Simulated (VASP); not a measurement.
# AlCu (Pm-3m) in VASP: single point with PBEsol

Aim: the single point of AlCu with PBEsol.

Everything below comes from runs of VASP 6.6.1. Logs are shortened: lines on timing, memory, paths and dates and some standing lists are left out, and cuts for length are marked.

### Step 1. The cell of the first run

Symmetry: Pm-3m, No. 221, cubic system. Conventional cell: a = 2.956 Å, b = 2.956 Å, c = 2.956 Å, α = 90.00°, β = 90.00°, γ = 90.00°. Al (site symmetry m-3m) has 8 Cu at 2.56 Å and 6 Al at 2.96 Å within 3.4 Å. Within 3.4 Å of Cu (site symmetry m-3m) lie 8 Al at 2.56 Å and 6 Cu at 2.96 Å.

### Step 2. Single point, PBEsol

File INCAR:

```
PREC = Accurate ; ENCUT = 520
EDIFF = 1E-6 ; ISMEAR = 0
SIGMA = 0.15 ; LREAL = False
LASPH = True ; NELM = 80
ALGO = Normal ; ISIF = 2
LWAVE = False ; LCHARG = True
GGA = PS ; LELF = True
LVHAR = True ; NBANDS = 14
```

File KPOINTS:

```
regular mesh
0
Gamma
  16 16 16
```

File POSCAR:

```
AlCu
1.0
    2.9559960808      0.0000000000      0.0000000000
    0.0000000000      2.9559960808      0.0000000000
    0.0000000000      0.0000000000      2.9559960808
Al Cu
1 1
Direct
    0.0000000000      0.0000000000      0.0000000000
    0.5000000000      0.5000000000      0.5000000000
```

Potentials or basis: VASP PAW PBE potentials, release 64 (Al, Cu).

Command:

```console
$ cat potpaw_PBE.64/Al/POTCAR potpaw_PBE.64/Cu/POTCAR > POTCAR
$ mpirun -np 1 vasp_std > vasp.out
```

OUTCAR:

```text
PREC = Accurate
   ENCUT = 520
   EDIFF = 1E-6
   ISMEAR = 0
   LREAL = False
   LASPH = True
   NELM = 80
   ISIF = 2
   GGA = PS

 ion  position               nearest neighbor table
   1  0.000  0.000  0.000-   2 2.56   2 2.56   2 2.56   2 2.56   2 2.56   2 2.56   2 2.56   2 2.56

   2  0.500  0.500  0.500-   1 2.56   1 2.56   1 2.56   1 2.56   1 2.56   1 2.56   1 2.56   1 2.56

  LATTYP: Found a simple cubic cell.
 ALAT       =     2.9559960808

  Lattice vectors:

 A1 = (   2.9559960808,   0.0000000000,   0.0000000000)
 A2 = (   0.0000000000,   2.9559960808,   0.0000000000)
 A3 = (   0.0000000000,   0.0000000000,   2.9559960808)

Analysis of symmetry for initial positions (statically):
=====================================================================
 Subroutine PRICEL returns:
 Original cell was already a primitive cell.

 Routine SETGRP: Setting up the symmetry group for a
 simple cubic supercell.

 Subroutine GETGRP returns: Found 48 space group operations
 (whereof 48 operations were pure point group operations)
 out of a pool of 48 trial point group operations.

The static configuration has the point symmetry O_h .

Analysis of symmetry for dynamics (positions and initial velocities):
=====================================================================
 Subroutine PRICEL returns:
 Original cell was already a primitive cell.

 Routine SETGRP: Setting up the symmetry group for a
 simple cubic supercell.

 Subroutine GETGRP returns: Found 48 space group operations
 (whereof 48 operations were pure point group operations)
 out of a pool of 48 trial point group operations.

The dynamic configuration has the point symmetry O_h .

 Subroutine INISYM returns: Found 48 space group operations
 (whereof 48 operations are pure point group operations),
 and found     1 'primitive' translations

----------------------------------------------------------------------------------------

                                     Primitive cell

  volume of cell :      25.8292

  direct lattice vectors                    reciprocal lattice vectors
     2.955996081  0.000000000  0.000000000     0.338295442  0.000000000  0.000000000
     0.000000000  2.955996081  0.000000000     0.000000000  0.338295442  0.000000000
     0.000000000  0.000000000  2.955996081     0.000000000  0.000000000  0.338295442

  length of vectors
     2.955996081  2.955996081  2.955996081     0.338295442  0.338295442  0.338295442

  position of ions in fractional coordinates (direct lattice)
     0.000000000  0.000000000  0.000000000
     0.500000000  0.500000000  0.500000000

  ion indices of the primitive-cell ions
   primitive index   ion index
                 1           1
                 2           2

----------------------------------------------------------------------------------------

 KPOINTS: regular mesh

Automatic generation of k-mesh.
 Grid dimensions read from file:
 generate k-points for:   16   16   16

 Generating k-lattice:

  Cartesian coordinates                     Fractional coordinates (reciprocal lattice)
     0.021143465  0.000000000  0.000000000     0.062500000  0.000000000  0.000000000
     0.000000000  0.021143465  0.000000000     0.000000000  0.062500000  0.000000000
     0.000000000  0.000000000  0.021143465     0.000000000  0.000000000  0.062500000

  Length of vectors
     0.021143465  0.021143465  0.021143465

  Shift w.r.t. Gamma in fractional coordinates (k-lattice)
     0.000000000  0.000000000  0.000000000

 Subroutine IBZKPT returns following result:
 ===========================================

 Found    165 irreducible k-points:

 Following reciprocal coordinates:
            Coordinates               Weight
  0.000000  0.000000  0.000000      1.000000
  0.062500  0.000000  0.000000      6.000000
  0.125000  0.000000  0.000000      6.000000
  0.187500  0.000000  0.000000      6.000000
  0.250000  0.000000  0.000000      6.000000
  0.312500  0.000000  0.000000      6.000000
[... 16 lines left out ...]
  0.437500  0.125000  0.000000     24.000000
  0.500000  0.125000  0.000000     12.000000
 [... further k-points ...]
   k-points           NKPTS =    165   k-points in BZ     NKDIM =    165   number of bands    NBANDS=     14
   number of dos      NEDOS =    301   number of ions     NIONS =      2
   total plane-waves  NPLWV =  13824
   dimension x,y,z NGX =    24 NGY =   24 NGZ =   24
   dimension x,y,z NGXF=    48 NGYF=   48 NGZF=   48
   ions per type =               1   1
   NGX,Y,Z   is equivalent  to a cutoff of  13.50, 13.50, 13.50 a.u.
   NGXF,Y,Z  is equivalent  to a cutoff of  27.00, 27.00, 27.00 a.u.
 SYSTEM =  unknown system
   PREC   = accura    normal or accurate (medium, high low for compatibility)
   ISTART =      0    job   : 0-new  1-cont  2-samecut
   ICHARG =      2    charge: 1-file 2-atom 10-const
   ISPIN  =      1    spin polarized calculation?
   LNONCOLLINEAR =      F non collinear calculations
   LSORBIT =      F    spin-orbit coupling
   LASPH  =      T    aspherical Exc in radial PAW
   ENCUT  =  520.0 eV  38.22 Ry    6.18 a.u.   5.50  5.50  5.50*2*pi/ulx,y,z
   NELM   =     80;   NELMIN=  2; NELMDL= -5     # of ELM steps
   EDIFF  = 0.1E-05   stopping-criterion for ELM
   LREAL  =      F    real-space projection
   EDIFFG = 0.1E-04   stopping-criterion for IOM
   NSW    =      0    number of steps for IOM
   IBRION =     -1    ionic relax: 0-MD 1-quasi-New 2-CG
   NFREE  =      0    steps in history (QN), initial steepest desc. (CG)
   ISIF   =      2    stress and relaxation
   ISYM   =      2    0-nonsym 1-usesym 2-fastsym
   POTIM  = 0.5000    time-step for ionic-motion
   TEBEG  =    0.0;   TEEND  =   0.0 temperature during run
   PSTRESS=    0.0 pullay stress
   NELECT =      14.0000    total number of electrons
   NUPDOWN=      -1.0000    fix difference up-down
   EMIN   =  10.00;   EMAX   =-10.00  energy-range for DOS
   EFERMI =   0.00;   METHOD = LEGACY
   ISMEAR =     0;   SIGMA  =   0.15  broadening in eV -4-tet -1-fermi 0-gaus
   EFERMI_NEDOS =   21; number of points for ismear=-14 and -15
   IALGO  =     38    algorithm
   IMIX   =      4    mixing-type and parameters
     AMIX     =   0.40;   BMIX     =  1.00
     AMIX_MAG =   1.60;   BMIX_MAG =  1.00
  volume/ion in A,a.u.               =      12.91        87.15
  Fermi-wavevector in a.u.,A,eV,Ry     =   1.334792  2.522391 24.241094  1.781670
  Thomas-Fermi vector in A             =   2.463546
   LORBIT       =      0    0 simple, 1 ext, 2 COOP (PROOUT), +10 PAW based schemes
   GGA     = PS    functional components
   LHFCALC =     F    Hartree Fock is set to
   AEXX    =    0.0000 exact exchange contribution
   IVDW    =     0    specifies the selected vdW correction
   LEPSILON=     F    determine dielectric tensor
   LRPA    =     F    only Hartree local field effects (RPA)
 non-spin polarized calculation
 Gauss-broadening in eV      SIGMA  =   0.15
  energy-cutoff  :      520.00
  volume of cell :       25.83
 maximum number of plane-waves:       739
 NGX is ok and might be reduce to    24

 number of electron      14.0000015 magnetization

 Free energy of the ion-electron system (eV)
  ---------------------------------------------------
  ext. energy  EPLUGINS =         0.00000000
  ---------------------------------------------------
  free energy    TOTEN  =        -8.71723896 eV

  energy without entropy =       -8.71085478  energy(sigma->0) =       -8.71404687

 E-fermi :   9.5235     XC(G=0): -11.8065

 val. band max:        9.4929918632   @ k =   0.5000   0.5000   0.0625
 cond. band min:       9.5292329245   @ k =   0.3750   0.3750   0.1875
 fundamental gap:      0.0362410613
 Fermi energy:         9.5234892771

 k-point     1 :       0.0000    0.0000    0.0000
  band No.  band energies     occupation
      1      -2.3303      2.00000
      2       4.3814      2.00000
      3       4.3814      2.00000
      4       5.4666      2.00000
      5       5.4666      2.00000
      6       5.4666      2.00000
      7      13.4222      0.00000
      8      13.4222      0.00000
      9      13.4222      0.00000
     10      15.8664      0.00000
     11      15.8664      0.00000
     12      20.0951      0.00000
     13      28.2545      0.00000
     14      28.2545      0.00000

 k-point     2 :       0.0625    0.0000    0.0000
  band No.  band energies     occupation
      1      -2.2623      2.00000
      2       4.3851      2.00000
      3       4.3920      2.00000
      4       5.4471      2.00000
      5       5.4471      2.00000
      6       5.4688      2.00000
      7      12.5770      0.00000
      8      13.5046      0.00000
      9      13.5046      0.00000
     10      15.8889      0.00000
     11      16.5976      0.00000
     12      20.3715      0.00000
     13      27.3753      0.00000
     14      27.3753      0.00000

 k-point     3 :       0.1250    0.0000    0.0000
  band No.  band energies     occupation
      1      -2.0588      2.00000
      2       4.3889      2.00000
      3       4.4222      2.00000
      4       5.3925      2.00000
      5       5.3925      2.00000
      6       5.4749      2.00000
      7      11.1263      0.00000
      8      13.7479      0.00000
      9      13.7479      0.00000
     10      15.9556      0.00000
     11      17.6284      0.00000
     12      21.2811      0.00000
     13      25.8835      0.00000
     14      25.8835      0.00000
[... 324 lines left out ...]
 k-point    23 :       0.4375    0.1250    0.0000
  band No.  band energies     occupation
      1       1.0822      2.00000
      2       2.8030      2.00000
      3       4.7021      2.00000
      4       5.0311      2.00000
      5       5.0379      2.00000
      6       5.4572      2.00000
      7       6.3637      2.00000
      8      14.2690      0.00000
      9      16.1304      0.00000
     10      17.2608      0.00000
     11      19.0037      0.00000
     12      19.3419      0.00000
     13      22.2898      0.00000
     14      23.3510      0.00000

 k-point    24 :       0.5000    0.1250    0.0000
  band No.  band energies     occupation
      1       1.9019      2.00000
      2       1.9800      2.00000
      3       4.7173      2.00000
      4       5.0222      2.00000
      5       5.0224      2.00000
      6       5.4597      2.00000
      7       6.2553      2.00000
      8      14.8650      0.00000
      9      15.4960      0.00000
     10      18.0588      0.00000
     11      18.4460      0.00000
     12      19.0403      0.00000
     13      22.3567      0.00000
     14      23.3399      0.00000

 [... further k-points ...]

------------------------ aborting loop because EDIFF is reached ----------------------------------------

  FORCE on cell =-STRESS in cart. coord.  units (eV):
  Direction    XX          YY          ZZ          XY          YZ          ZX
  --------------------------------------------------------------------------------------
  -------------------------------------------------------------------------------------
  Total        0.1378897      0.1378897      0.1378897      0.0000000      0.0000000     -0.0000000
  in kB        8.5532420      8.5532420      8.5532420      0.0000000      0.0000000     -0.0000000
  external PRESSURE =       8.5532420 kB  Pullay stress =       0.0000000 kB

 VOLUME and BASIS-vectors are now :
 -----------------------------------------------------------------------------
  energy-cutoff  :      520.00
  volume of cell :       25.83
      direct lattice vectors                 reciprocal lattice vectors
     2.955996081  0.000000000  0.000000000     0.338295442  0.000000000  0.000000000
     0.000000000  2.955996081  0.000000000     0.000000000  0.338295442  0.000000000
     0.000000000  0.000000000  2.955996081     0.000000000  0.000000000  0.338295442

 POSITION                                       TOTAL-FORCE (eV/Angst)
 -----------------------------------------------------------------------------------
      0.00000      0.00000      0.00000         0.000000      0.000000      0.000000
      1.47800      1.47800      1.47800         0.000000      0.000000      0.000000
 -----------------------------------------------------------------------------------
    total drift:                                0.000000      0.000000     -0.000000

  FREE ENERGIE OF THE ION-ELECTRON SYSTEM (eV)
  ---------------------------------------------------
  free  energy   TOTEN  =        -8.7172389587 eV

  energy  without entropy=       -8.7108547779  energy(sigma->0) =       -8.71404687
```

It took 31 s on 1 thread of Intel Xeon Platinum 8259CL at 2.50GHz (Skylake/Cascade Lake), shared host; peak memory 0.18 GiB.

Results:

| Quantity | Value |
| --- | --- |
| Free energy | -8.7172 eV |
| Pressure | 0.9 GPa |
| Band gap on the k mesh | zero (bands 7 and 8 overlap by 4.79 eV) |

Levels at points of the mesh, in eV from the Fermi level:
```
           k point  band 4  band 5  band 6  band 7  band 8  band 9  band 10  band 11
(0.00, 0.00, 0.00)   -4.06   -4.06   -4.06    3.90    3.90    3.90     6.34     6.34
(0.50, 0.00, 0.00)   -4.52   -4.52   -4.00   -3.27    7.20    8.16     8.16     8.78
(0.50, 0.50, 0.00)   -4.41   -3.91   -3.91   -3.65   -0.89   -0.05    10.46    13.05
(0.50, 0.50, 0.50)   -3.63   -3.63    0.62    0.62    0.62    2.08     2.25     2.25
```

Caveat: the PAW data sets were made with another functional, which shifts forces and pressure a little.

The gap in the log of VASP goes by the Fermi energy; the results here count the filled bands.